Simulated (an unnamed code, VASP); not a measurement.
# Na2S: VASP beside the unnamed code

```
Na S
1.0
     0.00000    3.27350    3.27350
     3.27350    0.00000    3.27350
     3.27350    3.27350    0.00000
Na S
2 1
Direct
  0.25000 0.25000 0.25000
  0.75000 0.75000 0.75000
  0.00000 0.00000 0.00000
```

Alike in both runs: task relaxation of cell and atoms; functional LDA; k mesh 8 × 8 × 8; occupations fermi-dirac, width 0.02 eV; no spin polarisation.

|  | VASP | unnamed code |
| --- | --- | --- |
| version | VASP 6.6.1 | unnamed code |
| potentials or method | VASP PAW LDA potentials, release 64 (Na_pv, S) | PAW plane waves |
| plane-wave cutoff (eV) | 500 | 420 |
| valence electrons in the cell | 20 | 24 |

```tsv
	VASP	unnamed code	unnamed code less VASP
gap on the k mesh at the Fermi level, each at its own relaxed structure (eV)	2.48	2.48	+0.002
relaxed volume (Å³/atom)	21.74	21.68	-0.060
relaxed length of the cell vector where the two differ most in proportion (Å)	4.518	4.514	-0.0041
```

The unnamed code warns that its potentials were made for another functional, while VASP's fit it. LDA's correlation is that of Perdew and Zunger in VASP and of Perdew and Wang (1992) in the unnamed code. VASP's potentials hold 20 valence electrons a cell and the unnamed code's 24, so a difference there can come from the potentials and not from the codes.

Time and hardware:

|  | VASP | unnamed code |
| --- | --- | --- |
| wall time | not given | 5.6 s |
| run on | 1 core | 2 threads |
| processor | AMD EPYC 9755 | Arm Neoverse V1 |
| launch command | `mpirun -np 1 vasp_std > vasp.out` | `dft run input.yaml --threads 2 --pin off --max-ram 5632MiB --backend cpu --events-out ev --progress --plain --runs-dir out` |

Each time is that of a single run on a shared host, so it is rough. The unnamed code's time covers its whole relaxation, of 5 steps. The unnamed code was a development build.
